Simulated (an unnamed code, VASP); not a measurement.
**Two plane-wave programs on Rh**

Contents of INCAR:

```
PREC     = Accurate       # precision mode
ENCUT    = 520            # plane-wave cutoff, eV
EDIFF    = 1E-6           # SCF threshold, eV
ISMEAR   = 0              # smearing method
SIGMA    = 0.15           # smearing width, eV
LREAL    = False          # projectors in reciprocal space
LASPH    = True           # aspherical terms in the spheres
NELM     = 60             # most SCF steps
ALGO     = Fast           # electronic algorithm
ISIF     = 2              # what is computed and relaxed
LWAVE    = False          # write WAVECAR
LCHARG   = False          # write CHGCAR
NBANDS   = 38             # bands
```

KPOINTS

```
Automatic mesh
0
Gamma
  18 18 6
```

POSCAR

```
Rh
1.0
    2.7547791974      0.0000000000      0.0000000000
   -1.3773895987      2.2167968120      0.0000000000
    0.0000000000      0.0000000000      8.6668814394
Rh
4
Direct
    0.0000000000      0.0000000000      0.0000000000
    0.3333333333      0.6666666667      0.2500000000
    0.0000000000      0.0000000000      0.5000000000
    0.6666666667      0.3333333333      0.7500000000
```

Input for the unnamed code:

```yaml
crystal:
  lattice:
    - [2.7547791974, 0.0, 0.0]
    - [-1.3773895987, 2.216796812, 0.0]
    - [0.0, 0.0, 8.6668814394]
  atoms:
    - { symbol: Rh, position: [0.0, 0.0, 0.0] }
    - { symbol: Rh, position: [0.3333333333, 0.6666666667, 0.25] }
    - { symbol: Rh, position: [0.0, 0.0, 0.5] }
    - { symbol: Rh, position: [0.6666666667, 0.3333333333, 0.75] }
basis:
  ecutwfc: 420
kpoints:
  mp_grid: { grid: [18, 18, 6] }
hamiltonian:
  xc: lda
  pseudopotentials: { kind: paw, paw: { folder: soft_1 } }
scf:
  occupations: { method: gaussian, width: 0.15 }
output:
  forces: true
  stress: true
  eigenvalues: true
```

Change from the starting cell: strain +e along x and -e along y +0.0367, strain +e along z and -e/2 along x and y +0.0000.

Alike in both runs: task single point; functional LDA; k mesh 18 × 18 × 6; occupations gaussian, width 0.15 eV; no spin polarisation.

|  | VASP | unnamed code |
| --- | --- | --- |
| version | VASP 6.6.1 | unnamed code |
| potentials or method | VASP PAW LDA potentials, release 64 (Rh_pv), cutoff 520 eV | scalar-relativistic, plane waves, PAW |
| valence electrons in the cell | 60 | 68 |

```csv
,VASP,unnamed code,unnamed code less VASP
gap on the k mesh at the Fermi level (eV),none,none,-
pressure (GPa),2.5,1.7,-0.77
"traceless stress, the component that is largest in VASP (GPa)",12.84,12.82,-0.021
rms of the force components (eV/Å),0.075,0.074,-0.0012
```

LDA's correlation is that of Perdew and Zunger in VASP and of Perdew and Wang (1992) in the unnamed code. Atom by atom the forces differ by 0.001 eV/Å (rms over components). A gap of «none» marks a metal or a gap that the smearing closes. VASP's potentials hold 60 valence electrons a cell and the unnamed code's 68, so a difference there can come from the potentials and not from the codes.

How long it took:

- unnamed code: 32 s of wall time on 2 threads of an Arm Neoverse N1, started by `dft run input.yaml --threads 2 --pin off --max-ram 4096MiB --backend cpu --events-out ev --progress --plain --runs-dir out`.

Each run was timed once on a host shared with other jobs, which can slow it. A run may also have computed things that aren't shown. The unnamed code was a development build. These times show the scale of the cost.
